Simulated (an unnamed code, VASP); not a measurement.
## One calculation of Ag7B, two programs

```
Ag B
1.0
    -3.23510    3.23510    3.23510
     3.23510   -3.23510    3.23510
     3.23510    3.23510   -3.23510
Ag B
7 1
Direct
  0.00000 0.50000 0.50000
  0.50000 0.50000 0.00000
  0.50000 0.00000 0.50000
  0.00000 0.00000 0.50000
  0.00000 0.50000 0.00000
  0.50000 0.00000 0.00000
  0.50000 0.50000 0.50000
  0.00000 0.00000 0.00000
```

Change from the starting cell: species swapped into the Fe7Co type (Im-3m, No. 229).

Alike in both runs: functional PBE; k mesh 4 × 4 × 4; occupations gaussian, width 0.1 eV; no spin polarisation.

The unnamed code relaxed the structure, and its values are those at the end. VASP's run is a single point on that final structure, the one shown.

|  | VASP | unnamed code |
| --- | --- | --- |
| version | VASP 6.6.1 | unnamed code |
| potentials or method | VASP PAW PBE potentials, release 64 (Ag, B) | scalar-relativistic, plane waves, PAW |
| plane-wave cutoff (eV) | 520 | 420 |
| valence electrons in the cell | 80 | 136 |

```csv
,VASP,unnamed code,unnamed code less VASP
gap on the k mesh at the Fermi level (eV),none,none,-
pressure (GPa),-0.2,0.0,+0.15
```

A gap of «none» marks a metal or a gap that the smearing closes. VASP's potentials hold 80 valence electrons a cell and the unnamed code's 136, so a difference there can come from the potentials and not from the codes.

Time and hardware:

|  | unnamed code | VASP |
| --- | --- | --- |
| wall time | 13 s | not given |
| run on | 1 thread | 1 core |
| processor | Intel Xeon Platinum 8488C (Sapphire Rapids) | Intel Xeon Platinum 8559C (Emerald Rapids) |
| launch command | `dft run input.yaml --threads 1 --pin off --max-ram 2560MiB --backend cpu --events-out ev --progress --plain --runs-dir out` | `mpirun -np 1 vasp_std > vasp.out` |

Each run was timed once on a host shared with other jobs, which can slow it. The unnamed code's time covers its whole relaxation, of 5 steps. The unnamed code was a development build.
